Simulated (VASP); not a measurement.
Here is a VASP 6.6.1 calculation.

File POSCAR:

```
Cu
1.0
    1.2192992016     -3.9775942607      0.0000000000
    1.2192992016      3.9775942607      0.0000000000
    0.0000000000      0.0000000000      2.4770877113
Cu
2
Direct
    0.1338381918      0.8661618082      0.2500000000
    0.8661618082      0.1338381918      0.7500000000
```

The input INCAR.step1:

```
SYSTEM = Cu
PREC = Accurate
ENCUT = 520
ISMEAR = 0
SIGMA = 0.15
LREAL = .FALSE.
LASPH = .TRUE.
NELM = 100
NBANDS = 18
GGA = PE
ALGO = Normal
EDIFF = 1E-4
LWAVE = .TRUE.
LCHARG = .FALSE.
KPAR = 4
```

The input INCAR.step2:

```
SYSTEM = Cu
PREC = Accurate
ENCUT = 520
EDIFF = 1E-6
ISMEAR = 0
SIGMA = 0.15
LREAL = .FALSE.
LASPH = .TRUE.
NELM = 100
ALGO = Normal
ISIF = 2
LWAVE = .FALSE.
LCHARG = .FALSE.
METAGGA = R2SCAN
LMIXTAU = .TRUE.
NBANDS = 18
ISTART = 1
KPAR = 4
```

Contents of KPOINTS:

```
Automatic mesh
0
G
  26 26 24
  0 0 0
```

Potentials or basis: VASP PAW PBE potentials, release 64 (Cu).

The run is started by

```sh
$ cat potpaw_PBE.64/Cu/POTCAR > POTCAR
$ cp INCAR.step1 INCAR
$ mpirun -np 4 vasp_std > vasp.out
$ cp INCAR.step2 INCAR
$ mpirun -np 4 vasp_std > vasp.out
```

(1) Predict the band gap on the k mesh.

(2) Predict the pressure.

(3) Predict the largest force.

Answers

(1) zero (bands 11 and 12 overlap by 5.96 eV).

(2) 0.7 GPa.

(3) 0.009 eV/Å.

Caveat: the PAW data sets were made with another functional, which shifts forces and pressure a little.

Run time: the r2SCAN single point behind this (2 atoms in its input) took 22 min of wall time on 4 MPI ranks of virtual AMD Turin. The host was shared with other jobs, which can slow a run.
